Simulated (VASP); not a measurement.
# Ta (Im-3m) in VASP: further runs, part 2 of 2

VASP 6.6.1. The steps go on from the part before.

## 3. Relaxation of cell and atoms, RPBE

This run uses another cell than the first one, of 18.01 Å³/atom.

File INCAR:

```
SYSTEM = Ta
  PREC = Accurate
  ENCUT = 500
  EDIFF = 1E-7
  ISMEAR = -1
  SIGMA = 0.1
  LREAL = .FALSE.
  LASPH = .TRUE.
  NELM = 120
  ALGO = Normal
  ISIF = 3
  LWAVE = .FALSE.
  LCHARG = .FALSE.
  GGA = RP
  IBRION = 2
  NSW = 60
  EDIFFG = -0.01
  GGA_COMPAT = .FALSE.
  NELMIN = 4
```

File KPOINTS:

```
Automatic mesh
0
G
  14 14 14
  0 0 0
```

File POSCAR:

```
Ta
1.0
   -1.6512800000      1.6512800000      1.6512800000
    1.6512800000     -1.6512800000      1.6512800000
    1.6512800000      1.6512800000     -1.6512800000
Ta
1
Direct
    0.0000000000      0.0000000000      0.0000000000
```

Potentials or basis: VASP PAW PBE potentials, release 64 (Ta_pv).

On the command line:

```console
cat potpaw_PBE.64/Ta_pv/POTCAR > POTCAR
mpirun -np 1 vasp_std > vasp.out
```

OUTCAR:

```text
SYSTEM = Ta
   PREC = Accurate
   ENCUT = 500
   EDIFF = 1E-7
   ISMEAR = -1
   LREAL = .FALSE.
   LASPH = .TRUE.
   NELM = 120
   ISIF = 3
   GGA = RP
   IBRION = 2
   NSW = 60
   EDIFFG = -0.01
   NELMIN = 4

 ion  position               nearest neighbor table
   1  0.000  0.000  0.000-

  LATTYP: Found a body centered cubic cell.
 ALAT       =     3.3025600000

  Lattice vectors:

 A1 = (  -1.6512800000,   1.6512800000,   1.6512800000)
 A2 = (   1.6512800000,  -1.6512800000,   1.6512800000)
 A3 = (   1.6512800000,   1.6512800000,  -1.6512800000)

Analysis of symmetry for initial positions (statically):
=====================================================================
 Subroutine PRICEL returns:
 Original cell was already a primitive cell.

 Routine SETGRP: Setting up the symmetry group for a
 body centered cubic supercell.

 Subroutine GETGRP returns: Found 48 space group operations
 (whereof 48 operations were pure point group operations)
 out of a pool of 48 trial point group operations.

The static configuration has the point symmetry O_h .

Analysis of symmetry for dynamics (positions and initial velocities):
=====================================================================
 Subroutine PRICEL returns:
 Original cell was already a primitive cell.

 Routine SETGRP: Setting up the symmetry group for a
 body centered cubic supercell.

 Subroutine GETGRP returns: Found 48 space group operations
 (whereof 48 operations were pure point group operations)
 out of a pool of 48 trial point group operations.

The dynamic configuration has the point symmetry O_h .

 Subroutine INISYM returns: Found 48 space group operations
 (whereof 48 operations are pure point group operations),
 and found     1 'primitive' translations

----------------------------------------------------------------------------------------

                                     Primitive cell

  volume of cell :      18.0104

  direct lattice vectors                    reciprocal lattice vectors
    -1.651280000  1.651280000  1.651280000     0.000000000  0.302795407  0.302795407
     1.651280000 -1.651280000  1.651280000     0.302795407  0.000000000  0.302795407
     1.651280000  1.651280000 -1.651280000     0.302795407  0.302795407  0.000000000

  length of vectors
     2.860100858  2.860100858  2.860100858     0.428217371  0.428217371  0.428217371

  position of ions in fractional coordinates (direct lattice)
     0.000000000  0.000000000  0.000000000

  ion indices of the primitive-cell ions
   primitive index   ion index
                 1           1

----------------------------------------------------------------------------------------

 KPOINTS: Automatic mesh

Automatic generation of k-mesh.
 Grid dimensions read from file:
 generate k-points for:   14   14   14

 Generating k-lattice:

  Cartesian coordinates                     Fractional coordinates (reciprocal lattice)
     0.000000000  0.021628243  0.021628243     0.071428571  0.000000000  0.000000000
     0.021628243  0.000000000  0.021628243     0.000000000  0.071428571  0.000000000
[... 45 lines left out ...]
   ions per type =               1
   NGX,Y,Z   is equivalent  to a cutoff of  13.95, 13.95, 13.95 a.u.
   NGXF,Y,Z  is equivalent  to a cutoff of  27.90, 27.90, 27.90 a.u.
 SYSTEM =  Ta
   PREC   = accura    normal or accurate (medium, high low for compatibility)
   ISTART =      0    job   : 0-new  1-cont  2-samecut
   ICHARG =      2    charge: 1-file 2-atom 10-const
   ISPIN  =      1    spin polarized calculation?
   LNONCOLLINEAR =      F non collinear calculations
   LSORBIT =      F    spin-orbit coupling
   LASPH  =      T    aspherical Exc in radial PAW
   ENCUT  =  500.0 eV  36.75 Ry    6.06 a.u.   5.21  5.21  5.21*2*pi/ulx,y,z
   NELM   =    120;   NELMIN=  4; NELMDL= -5     # of ELM steps
   EDIFF  = 0.1E-06   stopping-criterion for ELM
   LREAL  =      F    real-space projection
   EDIFFG = -.1E-01   stopping-criterion for IOM
   NSW    =     60    number of steps for IOM
   IBRION =      2    ionic relax: 0-MD 1-quasi-New 2-CG
   NFREE  =      1    steps in history (QN), initial steepest desc. (CG)
   ISIF   =      3    stress and relaxation
   ISYM   =      2    0-nonsym 1-usesym 2-fastsym
   POTIM  = 0.5000    time-step for ionic-motion
   TEBEG  =    0.0;   TEEND  =   0.0 temperature during run
   PSTRESS=    0.0 pullay stress
   NELECT =      11.0000    total number of electrons
   NUPDOWN=      -1.0000    fix difference up-down
   EMIN   =  10.00;   EMAX   =-10.00  energy-range for DOS
   EFERMI =   0.00;   METHOD = LEGACY
   ISMEAR =    -1;   SIGMA  =   0.10  broadening in eV -4-tet -1-fermi 0-gaus
   EFERMI_NEDOS =   21; number of points for ismear=-14 and -15
   IALGO  =     38    algorithm
   IMIX   =      4    mixing-type and parameters
     AMIX     =   0.40;   BMIX     =  1.00
     AMIX_MAG =   1.60;   BMIX_MAG =  1.00
  volume/ion in A,a.u.               =      18.01       121.54
  Fermi-wavevector in a.u.,A,eV,Ry     =   1.388988  2.624806 26.249534  1.929286
  Thomas-Fermi vector in A             =   2.513061
   LORBIT       =      0    0 simple, 1 ext, 2 COOP (PROOUT), +10 PAW based schemes
   GGA     = RP    functional components
   LHFCALC =     F    Hartree Fock is set to
   AEXX    =    0.0000 exact exchange contribution
   IVDW    =     0    specifies the selected vdW correction
   LEPSILON=     F    determine dielectric tensor
   LRPA    =     F    only Hartree local field effects (RPA)
 conjugate gradient relaxation of ions
 non-spin polarized calculation
  energy-cutoff  :      500.00
  volume of cell :       18.01
 maximum number of plane-waves:       472
 NGX is ok and might be reduce to    24

--------------------------------------- Ionic step        1  -------------------------------------------

 number of electron      11.0000002 magnetization

 Free energy of the ion-electron system (eV)
  ---------------------------------------------------
  ext. energy  EPLUGINS =         0.00000000
  ---------------------------------------------------
  free energy    TOTEN  =       -11.32581412 eV

  energy without entropy =      -11.28716865  energy(sigma->0) =      -11.30649138

------------------------ aborting loop because EDIFF is reached ----------------------------------------

  FORCE on cell =-STRESS in cart. coord.  units (eV):
  Direction    XX          YY          ZZ          XY          YZ          ZX
  --------------------------------------------------------------------------------------
  -------------------------------------------------------------------------------------
  Total        0.7531093      0.7531093      0.7531093     -0.0000000     -0.0000000      0.0000000
  in kB       66.9956226     66.9956226     66.9956226     -0.0000000     -0.0000000      0.0000000
  external PRESSURE =      66.9956226 kB  Pullay stress =       0.0000000 kB
[... 92 lines left out ...]
--------------------------------------- Ionic step        4  -------------------------------------------

 number of electron      10.9999999 magnetization

 Free energy of the ion-electron system (eV)
  ---------------------------------------------------
  ext. energy  EPLUGINS =         0.00000000
  ---------------------------------------------------
  free energy    TOTEN  =       -11.33810222 eV

  energy without entropy =      -11.29739344  energy(sigma->0) =      -11.31774783

 E-fermi :   5.3374     XC(G=0): -12.3952

 val. band max:        5.3057797194   @ k =   0.1429   0.0714   0.0000
 cond. band min:       5.3742926374   @ k =   0.0714   0.0714   0.0714
 fundamental gap:      0.0685129180
 Fermi energy:         5.3373655073

 k-point     1 :       0.0000    0.0000    0.0000
  band No.  band energies     occupation
      1     -27.9211      2.00000
      2     -27.9211      2.00000
      3     -27.9211      2.00000
      4      -2.4758      2.00000
      5       6.0630      0.00141
      6       6.0630      0.00141
      7       6.0630      0.00141
      8       9.2250      0.00000
      9       9.2250      0.00000
[... 265 lines left out ...]
 k-point    24 :       0.3571    0.2857    0.0000
  band No.  band energies     occupation
      1     -28.7241      2.00000
      2     -28.5642      2.00000
      3     -28.0520      2.00000
      4       2.8626      2.00000
      5       4.0943      1.99999
      6       4.5941      1.99882
      7       9.4147      0.00000
      8       9.9576      0.00000
      9      13.9073      0.00000

 [... further k-points ...]

------------------------ aborting loop because EDIFF is reached ----------------------------------------

  FORCE on cell =-STRESS in cart. coord.  units (eV):
  Direction    XX          YY          ZZ          XY          YZ          ZX
  --------------------------------------------------------------------------------------
  -------------------------------------------------------------------------------------
  Total       -0.0007260     -0.0007260     -0.0007260      0.0000000      0.0000000     -0.0000000
  in kB       -0.0624790     -0.0624790     -0.0624790      0.0000000      0.0000000     -0.0000000
  external PRESSURE =      -0.0624790 kB  Pullay stress =       0.0000000 kB
[... 16 lines left out ...]
  FREE ENERGIE OF THE ION-ELECTRON SYSTEM (eV)
  ---------------------------------------------------
  free  energy   TOTEN  =       -11.3381022227 eV

  energy  without entropy=      -11.2973934422  energy(sigma->0) =      -11.31774783

 reached required accuracy - stopping structural energy minimisation
```

OSZICAR:

```text
N       E                     dE             d eps       ncg     rms          rms(c)
DAV:   1     0.440005545723E+02    0.44001E+02   -0.65220E+03  1880   0.114E+03
DAV:   2    -0.111825435710E+02   -0.55183E+02   -0.54415E+02  2412   0.240E+02
[... 29 lines left out ...]
   3 F= -.11338094E+02 E0= -.11317710E+02  d E =-.122794E-01
       N       E                     dE             d eps       ncg     rms          rms(c)
DAV:   1    -0.113381429008E+02   -0.49384E-04   -0.13749E-03  1900   0.537E-01    0.566E-02
DAV:   2    -0.113381084982E+02    0.34403E-04   -0.47801E-05  1908   0.863E-02    0.192E-02
DAV:   3    -0.113381014427E+02    0.70555E-05   -0.25061E-05  1942   0.599E-02    0.756E-03
DAV:   4    -0.113381021956E+02   -0.75289E-06   -0.31269E-07  2046   0.660E-03    0.789E-04
DAV:   5    -0.113381022227E+02   -0.27127E-07   -0.32797E-08   964   0.219E-03
   4 F= -.11338102E+02 E0= -.11317748E+02  d E =-.122881E-01
```

It took 36 s on 1 thread of Intel Xeon (Emerald Rapids), shared host; peak memory 0.16 GiB.

Results:

```
Free energy                           : -11.3381 eV
Relaxed volume                        : 18.62 Å³/atom
Relaxed cell                          : a = 2.892 Å, b = 2.892 Å, c = 2.892 Å, α = 109.47°, β = 109.47°, γ = 109.47°
Space group after relaxing (to 0.1 Å) : Im-3m (No. 229)
Energy gained by relaxing             : 12.3 meV/atom
Ionic steps                           : 4
Pressure after relaxing               : 0.0 GPa
Band gap on the k mesh                : zero (an odd number of electrons rules out a gap without spin polarisation)
```

Step by step:
```
step  energy change (eV)  largest force (eV/Å)  pressure (GPa)  volume (Å³)
   1              0.0000                0.0000            6.70        18.01
   2              0.0449                0.0000          -12.04        20.05
   3             -0.0123                0.0000           -0.16        18.63
   4             -0.0123                0.0000           -0.01        18.62
```

Final structure:
```yaml
crystal:
  lattice:
    - [-1.66962, 1.66962, 1.66962]
    - [1.66962, -1.66962, 1.66962]
    - [1.66962, 1.66962, -1.66962]
  atoms:
    - { symbol: Ta, position: [0.00000, 0.00000, 0.00000] }
```

Caveat: the PAW data sets were made with another functional, which shifts forces and pressure a little; spin-orbit coupling is left out, which moves the levels of the heavy elements.

## 4. Relaxation of cell and atoms, PBEsol

This run uses another cell than the first one, of 18.01 Å³/atom.

File INCAR:

```
PREC = Accurate
ENCUT = 500
EDIFF = 1E-7
ISMEAR = -1
SIGMA = 0.1
LREAL = False
LASPH = True
NELM = 120
ALGO = Normal
ISIF = 3
LWAVE = False
LCHARG = False
GGA = PS
IBRION = 2
NSW = 60
EDIFFG = -0.01
GGA_COMPAT = False
NELMIN = 4
```

File KPOINTS:

```
Automatic mesh
0
Gamma
  14 14 14
```

POSCAR is that of step 3.

On the command line:

```console
cat potpaw_PBE.64/Ta_pv/POTCAR > POTCAR
mpirun -np 1 vasp_std > vasp.out
```

It took 28 s on 1 thread of Intel Xeon 8481C, shared host; peak memory 0.15 GiB.

The run converged. Its results:

```
Free energy                           : -12.5753 eV
Relaxed volume                        : 17.70 Å³/atom
Relaxed cell                          : a = 2.844 Å, b = 2.844 Å, c = 2.844 Å, α = 109.47°, β = 109.47°, γ = 109.47°
Space group after relaxing (to 0.1 Å) : Im-3m (No. 229)
Energy gained by relaxing             : 3.6 meV/atom
Ionic steps                           : 3
Pressure after relaxing               : -0.1 GPa
Band gap on the k mesh                : zero (an odd number of electrons rules out a gap without spin polarisation)
```

Step by step:
| step | energy change (eV) | largest force (eV/Å) | pressure (GPa) | volume (Å³) |
| --- | --- | --- | --- | --- |
| 1 | 0.0000 | 0.0000 | -3.61 | 18.01 |
| 2 | 0.0174 | 0.0000 | 9.63 | 16.97 |
| 3 | -0.0036 | 0.0000 | -0.05 | 17.70 |

Final structure:
```xyz
1
Lattice="-1.6418 1.6418 1.6418 1.6418 -1.6418 1.6418 1.6418 1.6418 -1.6418" Properties=species:S:1:pos:R:3 pbc="T T T"
Ta    0.0000    0.0000    0.0000
```

Levels at points of the mesh, in eV from the Fermi level:
| k point | band 3 | band 4 | band 5 | band 6 | band 7 | band 8 |
| --- | --- | --- | --- | --- | --- | --- |
| (0.00, 0.00, 0.00) | -32.96 | -8.00 | 0.71 | 0.71 | 0.71 | 4.04 |
| (0.50, 0.00, 0.00) | -32.97 | -4.48 | -1.61 | 1.68 | 3.94 | 4.99 |
| (0.50, 0.50, 0.50) | -33.83 | -3.92 | -3.92 | 6.98 | 6.98 | 6.98 |

Caveat: the PAW data sets were made with another functional, which shifts forces and pressure a little; spin-orbit coupling is left out, which moves the levels of the heavy elements.

## 5. The runs side by side

```csv
task,level,cell,gap on the mesh (eV),pressure (GPa),relaxed volume (Å³/atom)
single point,PBEsol,"a = 2.843 Å, angles 109.5°, 1 atom",none,0.2,-
relaxation of cell and atoms,RPBE,"relaxed from a = 2.860 Å, angles 109.5°, 1 atom",none,0.0,18.62
relaxation of cell and atoms,PBEsol,"relaxed from a = 2.860 Å, angles 109.5°, 1 atom",none,-0.1,17.70
```

Alike in all rows: potentials or basis VASP PAW PBE potentials, release 64 (Ta_pv); no spin polarisation; k mesh 14 × 14 × 14; cutoff (eV) 500; smearing fermi-dirac 0.1 eV.

Caveats: the PAW data sets were made with another functional, which shifts forces and pressure a little; spin-orbit coupling is left out, which moves the levels of the heavy elements.

Total energies depend on the potentials used, so only differences within one code and one set of settings carry meaning.

The gap in the log of VASP goes by the Fermi energy; the results here count the filled bands.